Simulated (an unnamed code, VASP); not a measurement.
**One calculation of InGaSe, two programs**

Contents of INCAR:

```
SYSTEM = InGaSe
  PREC = Accurate
  ENCUT = 500
  EDIFF = 1E-7
  ISMEAR = 0
  SIGMA = 0.1
  LREAL = .False.
  LASPH = .True.
  NELM = 120
  ALGO = Normal
  ISIF = 3
  LWAVE = .False.
  LCHARG = .False.
  GGA = PE
  IBRION = 2
  NSW = 100
  EDIFFG = -0.01
  GGA_COMPAT = .False.
  NELMIN = 4
```

Contents of KPOINTS:

```
regular mesh
0
Gamma
  12 12 8
  0 0 0
```

POSCAR

```
InGaSe
1.0
    4.1459957891      0.0000000000      0.0000000000
   -2.0729978946      3.5905376774      0.0000000000
    0.0000000000      0.0000000000      5.1761401576
In Ga Se
1 1 1
Direct
    0.0000000000      0.0000000000      0.3398008816
    0.6666666667      0.3333333333      0.9661977176
    0.3333333333      0.6666666667      0.6940014008
```

Input for the unnamed code:

```yaml
crystal:
  lattice:
    - [4.1459957891, 0.0, 0.0]
    - [-2.0729978946, 3.5905376774, 0.0]
    - [0.0, 0.0, 5.1761401576]
  atoms:
    - { symbol: In, position: [0.0, 0.0, 0.3398008816] }
    - { symbol: Ga, position: [0.6666666667, 0.3333333333, 0.9661977176] }
    - { symbol: Se, position: [0.3333333333, 0.6666666667, 0.6940014008] }
basis:
  ecutwfc: 420
kpoints:
  mp_grid: { grid: [12, 12, 8] }
hamiltonian:
  xc: pbe
scf:
  occupations: { method: gaussian, width: 0.1 }
output:
  forces: true
  stress: true
  eigenvalues: true
relax:
  adjacent_minimum: "off"
  f_tol: 0.01
  max_steps: 80
  cell: { stress_tol: 0.05 }
```

Change from the starting cell: the structure that the rattled cell fell into.

Alike in both runs: task relaxation of cell and atoms; functional PBE; k mesh 12 × 12 × 8; occupations gaussian, width 0.1 eV; no spin polarisation.

|  | VASP | unnamed code |
| --- | --- | --- |
| version | VASP 6.6.1 | unnamed code |
| potentials or method | VASP PAW PBE potentials, release 64 (In_d, Ga_d, Se) | scalar-relativistic, plane waves, PAW |
| plane-wave cutoff (eV) | 500 | 420 |
| valence electrons in the cell | 32 | 42 |

```tsv
	VASP	unnamed code	unnamed code less VASP
gap on the k mesh at the Fermi level, each at its own relaxed structure (eV)	none	none	-
relaxed volume (Å³/atom)	25.45	25.38	-0.065
relaxed length of the cell vector where the two differ most in proportion (Å)	4.058	4.049	-0.0089
```

A gap of «none» marks a metal or a gap that the smearing closes. VASP's potentials hold 32 valence electrons a cell and the unnamed code's 42, so a difference there can come from the potentials and not from the codes.

Cost of the runs:

|  | unnamed code | VASP |
| --- | --- | --- |
| wall time | 162 s | not given |
| run on | 1 thread | 1 core |
| processor | Intel Xeon Platinum 8375C (Ice Lake) | virtual AMD Turin |
| launch command | `dft run input.yaml --threads 1 --pin off --max-ram 2560MiB --backend cpu --events-out ev --progress --plain --runs-dir out` | `mpirun -np 1 vasp_std > vasp.out` |

Each run was timed once on a shared host, so it is rough. The unnamed code's time covers its whole relaxation, of 7 steps. The unnamed code was a development build.
